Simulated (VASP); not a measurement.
Here is a VASP 6.6.1 calculation.

Contents of INCAR:

```
SYSTEM = ZnTe3P2Pt
PREC     = Accurate       ! precision mode
ENCUT    = 520            ! plane-wave cutoff, eV
EDIFF    = 1E-7           ! SCF threshold, eV
ISMEAR   = 0              ! smearing method
SIGMA    = 0.1            ! smearing width, eV
LREAL    = .FALSE.        ! projectors in reciprocal space
LASPH    = .TRUE.         ! aspherical terms in the spheres
NELM     = 100            ! most SCF steps
ALGO     = Normal         ! electronic algorithm
ISIF     = 2              ! what is computed and relaxed
LWAVE    = .FALSE.        ! write WAVECAR
LCHARG   = .FALSE.        ! write CHGCAR
GGA      = PE             ! functional
NBANDS   = 34             ! bands
```

KPOINTS

```
regular mesh
0
G
  8 8 4
  0 0 0
```

File POSCAR:

```
ZnTe3P2Pt
1.0
    4.1413488706      0.0000000000      0.0000000000
    0.0000000000      4.1413488706      0.0000000000
    0.0000000000      0.0000000000     10.7070583172
Zn Te P Pt
1 3 2 1
Direct
    0.5000000000      0.5000000000      0.0000000000
    0.0000000000      0.0000000000      0.2515691825
    0.0000000000      0.0000000000      0.7484308175
    0.5000000000      0.5000000000      0.5000000000
    0.5000000000      0.5000000000      0.7742459406
    0.5000000000      0.5000000000      0.2257540594
    0.0000000000      0.0000000000      0.5000000000
```

Potentials or basis: VASP PAW PBE potentials, release 64 (Zn, Te, P, Pt).

The run is started by

```console
$ cat potpaw_PBE.64/Zn/POTCAR potpaw_PBE.64/Te/POTCAR potpaw_PBE.64/P/POTCAR potpaw_PBE.64/Pt/POTCAR > POTCAR
$ mpirun -np 1 vasp_std > vasp.out
```

Question: Predict the largest force.

Answer: 0.025 eV/Å.

Question: Estimate the band gap on the k mesh.

Answer: Zero (bands 25 and 26 overlap by 1.60 eV).

Question: Estimate the pressure.

Answer: -4.5 GPa.

Stress tensor (GPa, compression positive):
```
-4.58  0.00  0.00
 0.00 -4.58  0.00
 0.00  0.00 -4.46
```

Caveat: the cell stands under tension; spin-orbit coupling is left out, which moves the levels of the heavy elements.

Time and hardware: the PBE single point behind this (7 atoms in its input) needed 4 min of wall time on one MPI rank of Intel Xeon Platinum 8259CL (Skylake/Cascade Lake). The host was shared with other jobs.
